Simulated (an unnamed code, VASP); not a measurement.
# One calculation of Ti5Si, two programs

```
CELL_PARAMETERS angstrom
2.27700 -3.94388 0.00000
-4.55399 0.00000 0.00000
0.00000 0.00000 -5.58993
ATOMIC_POSITIONS crystal
Ti 0.00000 0.00000 0.50000
Ti 0.00000 0.00000 0.00000
Ti 0.33333 0.66667 0.25000
Ti 0.33333 0.66667 0.75000
Ti 0.66667 0.33333 0.25000
Si 0.66667 0.33333 0.75000
```

Alike in both runs: task relaxation of cell and atoms; functional PBE; k mesh 12 × 12 × 8; occupations gaussian, width 0.1 eV; no spin polarisation.

|  | VASP | unnamed code |
| --- | --- | --- |
| version | VASP 6.6.1 | unnamed code |
| potentials or method | VASP PAW PBE potentials, release 64 (Ti_sv, Si) | scalar-relativistic, plane waves, PAW |
| plane-wave cutoff (eV) | 500 | 420 |
| valence electrons in the cell | 64 | 64 |

VASP gave:

- gap on the k mesh at the Fermi level, each at its own relaxed structure (eV): none
- relaxed volume (Å³/atom): 16.24
- relaxed length of the cell vector where the two differ most in proportion (Å): 5.543

Problem. Which values does the unnamed code return?

Solution. gap on the k mesh at the Fermi level, each at its own relaxed structure (eV): none; relaxed volume (Å³/atom): 16.27; relaxed length of the cell vector where the two differ most in proportion (Å): 5.547.

A gap of «none» marks a metal or a gap that the smearing closes.

Run times:

|  | VASP | unnamed code |
| --- | --- | --- |
| wall time | not given | 82 s |
| run on | 1 core | 1 thread |
| processor | virtual AMD Turin | Intel Xeon 6975P-C (Granite Rapids) |
| launch command | `mpirun -np 1 vasp_std > vasp.out` | `dft run input.yaml --threads 1 --pin off --max-ram 2560MiB --backend cpu --events-out ev --progress --plain --runs-dir out` |

Each run was timed once on a shared host, so it is rough. The unnamed code's time covers its whole relaxation, of 5 steps. The unnamed code was a development build.
